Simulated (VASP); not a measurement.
Crystal: WS2.

```
W S
1.0
     3.16942    0.00000    0.00000
    -1.58471    2.74480    0.00000
     0.00000    0.00000   12.58358
W S
2 4
Direct
  0.33333 0.66667 0.25000
  0.66667 0.33333 0.75000
  0.33333 0.66667 0.62498
  0.66667 0.33333 0.12498
  0.33333 0.66667 0.87502
  0.66667 0.33333 0.37502
```

Base run:

- Program: VASP 6.6.1
- Functional: PBE
- Potentials or basis: VASP PAW PBE potentials, release 64 (W_sv, S)
- Cutoff: 500 eV
- k mesh: 8 × 8 × 2
- Occupations: gaussian, width 0.05 eV
- Spin: collinear spin
- Starting moments: [2.0, -2.0, 0.0, 0.0, 0.0, 0.0] μB

Its results: band gap on the k mesh 1.24 eV (least direct gap 2.24 eV); pressure 2.1 GPa; net moment 0.00 μB per cell.

Q: The run is repeated on the same cell with these changes: dispersion from none to D3(BJ). What comes out?

A: Band gap on the k mesh 1.24 eV (least direct gap 2.24 eV); pressure -1.7 GPa; net moment 0.00 μB per cell.

Dispersion adds attraction, which lowers the pressure at fixed volume and, as a term added to the energy, leaves the levels alone.

Caveats: spin-orbit coupling is left out, which moves the levels of the heavy elements; this functional lacks dispersion, which binds layers or chains, so the pressure and a relaxed spacing across them are unreliable (at least some runs).

A k mesh can miss the band edges.

Wall-clock times with 6 atoms in the input: PBE single point, 5.4 min; PBE+D3(BJ) single point, 6 min. They ran on one MPI rank of virtual AMD Turin. Launch command: `mpirun -np 1 vasp_std > vasp.out`. The times give a sense of scale, and aren't a controlled comparison. The hosts were shared with other jobs.
